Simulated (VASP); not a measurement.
# Hf8HO16 (a cell with a defect) in VASP: a series of runs, part 3 of 3

VASP 6.6.1. Earlier steps stand in the parts before.

## Step 6: Single point, PBE

Contents of INCAR:

```
SYSTEM = Hf8HO16
PREC = Accurate ; ENCUT = 520
EDIFF = 1E-6 ; ISMEAR = -1
SIGMA = 0.01 ; LREAL = .False.
LASPH = .True. ; NELM = 120
ALGO = Normal ; ISIF = 2
LWAVE = .False. ; LCHARG = .False.
GGA = PE ; NELECT = 176.0
NBANDS = 106 ; GGA_COMPAT = .False.
```

Contents of KPOINTS:

```
Automatic mesh
0
Gamma
  1 1 1
  0.25 0.25 0.25
```

Contents of POSCAR:

```
Hf8HO16
1.0
    0.0000000000      5.0697034800      5.1017273300
    5.2943205200      0.0000000000      5.1017273300
    5.2943205200      5.0697034800      0.0000000000
Hf O H
8 16 1
Direct
    0.2467007265     -0.0071438233      0.0260408659
    0.7424167762      0.5033307107      0.5258185408
    0.2889844496      0.4746284893      0.9867422325
    0.7747500494      0.9705551039      0.4909610568
    0.2250149535      0.0187946269      0.5129143977
    0.7072036629      0.5370419797      0.0011018651
    0.2568741925      0.4877371429      0.4791053406
    0.7564621990      0.9885799062      0.9754609864
    0.0253385903      0.3255396288      0.0563715140
    0.5357745431      0.8247875864      0.5443675247
    0.4076648803      0.4600667160      0.6669859393
    0.9108820510      0.9556449866      0.1657801288
    0.1039054837      0.3835596117      0.3425673739
    0.6025824101      0.8873672694      0.8469232718
    0.3470332240      0.6447828164      0.1123184933
    0.8438149671      0.1456628457      0.6123216747
    0.1364791211      0.8589509894      0.4013401046
    0.6392938612      0.3564255631      0.9019891805
    0.3973450206      0.0954678715      0.1357329021
    0.9011936275      0.5884949639      0.6462132437
    0.2060240003      0.1651957607      0.7151340158
    0.7120504800      0.6545345115      0.2093176075
    0.0832202250      0.7825759484      0.8412405484
    0.5796951899      0.2832952671      0.3390204743
    0.9884186698      0.3135380147      0.2100100004
```

Potentials or basis: VASP PAW PBE potentials, release 64 (Hf_pv, O, H).

Command:

```
$ cat potpaw_PBE.64/Hf_pv/POTCAR potpaw_PBE.64/O/POTCAR potpaw_PBE.64/H/POTCAR > POTCAR
$ mpirun -np 1 vasp_std > vasp.out
```

OUTCAR:

```text
SYSTEM = Hf8HO16
   PREC = Accurate
   ENCUT = 520
   EDIFF = 1E-6
   ISMEAR = -1
   LREAL = .False.
   LASPH = .True.
   NELM = 120
   ISIF = 2
   GGA = PE
   NELECT = 176.0

 ion  position               nearest neighbor table
   1  0.247  0.993  0.026-  21 2.04  15 2.10  19 2.16  14 2.17  12 2.21   9 2.23  17 2.23   6 3.37
                             4 3.44   7 3.46   8 3.49   3 3.55   5 3.60   8 3.74   5 3.74   7 3.76
   2  0.742  0.503  0.526-  22 2.06  10 2.12  16 2.16  20 2.18  13 2.22  11 2.23  18 2.24   3 3.36
                             4 3.43   8 3.49   7 3.49   6 3.50   5 3.55   7 3.73   8 3.74   5 3.78
   3  0.289  0.475  0.987-  23 2.05  18 2.09  11 2.11  15 2.16  13 2.17  19 2.26   9 2.36   6 3.31
                             2 3.36   8 3.51   7 3.55   1 3.55   5 3.56   5 3.68   7 3.79   1 3.82
[... 666 lines left out ...]
  external PRESSURE =     -72.6684715 kB  Pullay stress =       0.0000000 kB

 VOLUME and BASIS-vectors are now :
 -----------------------------------------------------------------------------
  energy-cutoff  :      520.00
  volume of cell :      273.87
      direct lattice vectors                 reciprocal lattice vectors
     0.000000000  5.069703480  5.101727330    -0.094440825  0.098625097  0.098006022
     5.294320520  0.000000000  5.101727330     0.094440825 -0.098625097  0.098006022
     5.294320520  5.069703480  0.000000000     0.094440825  0.098625097 -0.098006022

 POSITION                                       TOTAL-FORCE (eV/Angst)
 -----------------------------------------------------------------------------------
      5.39437      1.38272      6.32388         0.039796      0.041286      0.068920
      5.44865      6.42958      6.35546         0.104790      0.009626      0.098490
      7.73696      6.46756      3.89574        -0.043377     -0.005727     -0.049949
      7.73773      6.41678      8.90407        -0.090540     -0.050424     -0.080160
      2.81504      3.74108      1.24385        -0.107577     -0.028168     -0.091338
      2.84911      3.59090      6.34780        -0.111827     -0.082044     -0.041702
[... 17 lines left out ...]
      3.29474      4.65762      4.40274         0.056072      0.068162      0.130055
      2.77183      6.07568      6.64223         0.063473      0.030090      0.005806
 -----------------------------------------------------------------------------------
    total drift:                                0.000196     -0.000224     -0.000118

  FREE ENERGIE OF THE ION-ELECTRON SYSTEM (eV)
  ---------------------------------------------------
  free  energy   TOTEN  =      -251.1951714667 eV

  energy  without entropy=     -251.1951714667  energy(sigma->0) =     -251.19517147
```

stdout:

```text
POSCAR found type information on POSCAR HfO H
 POSCAR found :  3 types and      25 ions
 scaLAPACK will be used
 -----------------------------------------------------------------------------
|                                                                             |
|                                                                             |
|     You have a (more or less) 'large supercell' and for larger cells it     |
|     might be more efficient to use real-space projection operators.         |
|     Therefore, try LREAL= Auto in the INCAR file.                           |
|     Mind: For very accurate calculation, you might also keep the            |
|     reciprocal projection scheme (i.e. LREAL=.FALSE.).                      |
|                                                                             |
 -----------------------------------------------------------------------------

 LDA part: xc-table for (Slater+PW92), standard interpolation
 POSCAR, INCAR and KPOINTS ok, starting setup
 FFT: planning ... GRIDC
 FFT: planning ... GRID_SOFT
 FFT: planning ... GRID
 WAVECAR not read
 entering main loop
 the old and the new charge density differ
 old charge density:   177.00000 new  176.00000
    0.139E+02
```

Run time: 6.3 min. Hardware: 1 thread of Intel Xeon 8259CL, shared host; peak memory 0.47 GiB.

What came out:

```
Free energy   : -251.1952 eV
Largest force : 0.179 eV/Å
```

Forces in eV/Å, atoms in the order of the input:
```
Hf   0.040  0.041  0.069
Hf   0.105  0.010  0.098
Hf  -0.043 -0.006 -0.050
Hf  -0.091 -0.050 -0.080
Hf  -0.108 -0.028 -0.091
Hf  -0.112 -0.082 -0.042
Hf  -0.127  0.099 -0.041
Hf  -0.078  0.021 -0.043
O   -0.033 -0.069  0.107
O    0.043 -0.006  0.108
O    0.074 -0.027 -0.092
O    0.043  0.004 -0.062
O   -0.032  0.079 -0.011
O   -0.064  0.116 -0.046
O    0.059 -0.060  0.061
O    0.104 -0.033  0.075
O    0.018 -0.028 -0.054
O    0.034  0.009 -0.075
O    0.030 -0.066  0.051
O    0.093 -0.112  0.090
O   -0.079  0.032 -0.134
O   -0.027  0.030 -0.149
O    0.030  0.027  0.175
O    0.056  0.068  0.130
H    0.063  0.030  0.006
```

Levels at points of the mesh, in eV from the Fermi level:
| k point | band 84 | band 85 | band 86 | band 87 | band 88 | band 89 | band 90 | band 91 | band 92 | band 93 |
| --- | --- | --- | --- | --- | --- | --- | --- | --- | --- | --- |
| (0.25, 0.25, 0.25) | -0.93 | -0.81 | -0.72 | -0.51 | -0.40 | 4.22 | 4.39 | 4.51 | 4.58 | 4.72 |

Caveat: the cell carries a net charge on a neutralising background, which shifts energy and pressure; the cell is charged against a uniform background, so pressure and absolute levels hang on convention; spin-orbit coupling is left out, which moves the levels of the heavy elements.
